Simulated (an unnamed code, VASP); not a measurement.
## AlCu3 in VASP and in the unnamed code

File INCAR:

```
PREC     = Accurate       # precision mode
ENCUT    = 600            # plane-wave cutoff, eV
EDIFF    = 1E-7           # SCF threshold, eV
ISMEAR   = 0              # smearing method
SIGMA    = 0.1            # smearing width, eV
LREAL    = Auto         
LASPH    = T              # aspherical terms in the spheres
NELM     = 100            # most SCF steps
ALGO     = Fast           # electronic algorithm
ISIF     = 3              # what is computed and relaxed
LWAVE    = F              # write WAVECAR
LCHARG   = F              # write CHGCAR
GGA      = PS             # functional
IBRION   = 2              # ionic algorithm
NSW      = 80             # ionic steps
EDIFFG   = -0.015         # ionic threshold
```

KPOINTS

```
Automatic mesh
0
Gamma
  8 8 8
```

Contents of POSCAR:

```
AlCu3
1.0
   -3.6318703920      3.6318703920      3.6318703920
    3.6318703920     -3.6318703920      3.6318703920
    3.6318703920      3.6318703920     -3.6318703920
Al Cu
4 12
Direct
    0.5000000000      0.0000000000      0.5000000000
    0.0000000000      0.5000000000      0.5000000000
    0.0000000000      0.0000000000      0.0000000000
    0.5000000000      0.5000000000      0.0000000000
    0.7500000000      0.7500000000      0.5000000000
    0.2500000000      0.2500000000      0.5000000000
    0.2500000000      0.7500000000      0.0000000000
    0.7500000000      0.2500000000      0.0000000000
    0.7500000000      0.5000000000      0.7500000000
    0.2500000000      0.0000000000      0.7500000000
    0.2500000000      0.5000000000      0.2500000000
    0.7500000000      0.0000000000      0.2500000000
    0.5000000000      0.2500000000      0.2500000000
    0.0000000000      0.7500000000      0.2500000000
    0.0000000000      0.2500000000      0.7500000000
    0.5000000000      0.7500000000      0.7500000000
```

Input for the unnamed code:

```yaml
crystal:
  lattice:
    - [-3.631870392, 3.631870392, 3.631870392]
    - [3.631870392, -3.631870392, 3.631870392]
    - [3.631870392, 3.631870392, -3.631870392]
  atoms:
    - { symbol: Al, position: [0.5, 0.0, 0.5] }
    - { symbol: Al, position: [0.0, 0.5, 0.5] }
    - { symbol: Al, position: [0.0, 0.0, 0.0] }
    - { symbol: Al, position: [0.5, 0.5, 0.0] }
    - { symbol: Cu, position: [0.75, 0.75, 0.5] }
    - { symbol: Cu, position: [0.25, 0.25, 0.5] }
    - { symbol: Cu, position: [0.25, 0.75, 0.0] }
    - { symbol: Cu, position: [0.75, 0.25, 0.0] }
    - { symbol: Cu, position: [0.75, 0.5, 0.75] }
    - { symbol: Cu, position: [0.25, 0.0, 0.75] }
    - { symbol: Cu, position: [0.25, 0.5, 0.25] }
    - { symbol: Cu, position: [0.75, 0.0, 0.25] }
    - { symbol: Cu, position: [0.5, 0.25, 0.25] }
    - { symbol: Cu, position: [0.0, 0.75, 0.25] }
    - { symbol: Cu, position: [0.0, 0.25, 0.75] }
    - { symbol: Cu, position: [0.5, 0.75, 0.75] }
basis:
  ecutwfc: 420
kpoints:
  mp_grid: { grid: [8, 8, 8] }
hamiltonian:
  xc: pbesol
scf:
  occupations: { method: gaussian, width: 0.1 }
output:
  forces: true
  stress: true
  eigenvalues: true
  write_density: true
  write_potential: true
  elf: true
  volumetric_format: npy
relax:
  adjacent_minimum: "off"
  f_tol: 0.015
  max_steps: 60
  cell: { stress_tol: 0.15 }
```

Alike in both runs: task relaxation of cell and atoms; functional PBEsol; k mesh 8 × 8 × 8; occupations gaussian, width 0.1 eV; no spin polarisation.

|  | VASP | unnamed code |
| --- | --- | --- |
| version | VASP 6.6.1 | unnamed code |
| potentials or method | VASP PAW PBE potentials, release 64 (Al, Cu) | scalar-relativistic, plane waves, PAW |
| plane-wave cutoff (eV) | 600 | 420 |
| valence electrons in the cell | 144 | 240 |

```tsv
	VASP	unnamed code	unnamed code less VASP
gap on the k mesh at the Fermi level, each at its own relaxed structure (eV)	none	none	-
relaxed volume (Å³/atom)	12.02	11.98	-0.045
relaxed length of the cell vector where the two differ most in proportion (Å)	6.298	6.291	-0.0079
```

VASP's potentials were made for PBE, not for PBEsol. A gap of «none» marks a metal or a gap that the smearing closes. VASP's potentials hold 144 valence electrons a cell and the unnamed code's 240, so a difference there can come from the potentials and not from the codes.

Time and hardware:

- unnamed code: 113 s of wall time on 2 threads of an Intel Xeon at 2.5 GHz (Skylake/Cascade Lake), started by `dft run input.yaml --threads 2 --pin off --max-ram 5120MiB --backend cpu --events-out ev --progress --plain --runs-dir out`.

Each time is that of a single run on a shared host, so it is rough. The unnamed code's time covers its whole relaxation, of 2 steps. The unnamed code was a development build.
